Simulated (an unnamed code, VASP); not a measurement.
# One calculation of TaN, two programs

```xyz
2
Lattice="2.9399 0.0000 0.0000 -1.4700 2.5461 0.0000 0.0000 0.0000 2.8902" Properties=species:S:1:pos:R:3 pbc="T T T"
Ta    0.0000    0.0000    1.4451
N     1.4700    0.8487    0.0000
```

Alike in both runs: task electric field gradients; functional r2SCAN; k mesh 13 × 13 × 11; occupations fermi-dirac, width 0.05 eV; no spin polarisation.

```csv
,VASP,unnamed code
version,VASP 6.6.1,unnamed code
potentials or method,"VASP PAW PBE potentials, release 64 (Ta_sv_GW, N)","PAW with the unnamed code's default frozen-core files, scalar-relativistic"
plane-wave cutoff (eV),580,500
valence electrons in the cell,18,18
```

VASP gave:

| Quantity | Value |
| --- | --- |
| size of Vzz on the site where it differs most (V/Å²) | 23.5 |

Task: Which values does the unnamed code return?

Result: Size of Vzz on the site where it differs most (V/Å²): 43.4.

VASP's potentials were made for PBE, not for r2SCAN. The functional is the same, so the differences come from potentials, cutoffs and numerics.

Neither program's run includes spin-orbit coupling.
